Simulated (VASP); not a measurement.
Write the native input for VASP 6.6.1 that does the following.

- Task: single point
- Functional: LDA
- Potentials or basis: VASP PAW LDA potentials, release 64 (Cl, I, Na_pv)
- Cutoff: 500 eV
- k mesh: 4 × 4 × 4
- Occupations: gaussian, width 0.01 eV
- Spin: no spin polarisation
- Dipole correction: no
- Further INCAR settings: ALGO = Normal; EDIFF = 1e-06; NBANDS = 22

The structure of Na2ICl lies in POSCAR:

```
Na2ICl
1.0
    2.1413579453      1.2363135862      6.9777610189
   -2.1413579453      1.2363135862      6.9777610189
    0.0000000000     -2.4726271723      6.9777610189
Cl I Na
1 1 2
Direct
    1.0000000000      0.0000000000      0.0000000000
    0.5000000000      0.5000000000      0.5000000000
    0.2603245649      0.2603245649      0.2603245649
    0.7396754351      0.7396754351      0.7396754351
```

These files were run (other wordings do the same):

INCAR

```
ALGO = Normal
EDIFF = 1E-6
ENCUT = 500
GGA = CA
GGA_COMPAT = False
ISIF = 2
ISMEAR = 0
LASPH = True
LCHARG = True
LELF = True
LREAL = False
LVHAR = True
LWAVE = False
NBANDS = 22
NELM = 120
PREC = Accurate
SIGMA = 0.01
```

KPOINTS

```
k-points
0
Gamma
  4 4 4
```

Potentials or basis: VASP PAW LDA potentials, release 64 (Cl, I, Na_pv).

The run is started by

```console
$ cat potpaw_LDA.64/Cl/POTCAR potpaw_LDA.64/I/POTCAR potpaw_LDA.64/Na_pv/POTCAR > POTCAR
$ mpirun -np 1 vasp_std > vasp.out
```

It gave:

```json
{"Pressure": "-1.8 GPa", "Largest force": "0.004 eV/Å", "Band gap on the k mesh": "2.85 eV"}
```

Caveat: the k points lie up to 0.43 Å⁻¹ apart; spin-orbit coupling is left out, which moves the levels of the heavy elements.

Wall time 76 s on 1 thread of Intel Xeon 8481C (shared host), peak memory 0.31 GiB.
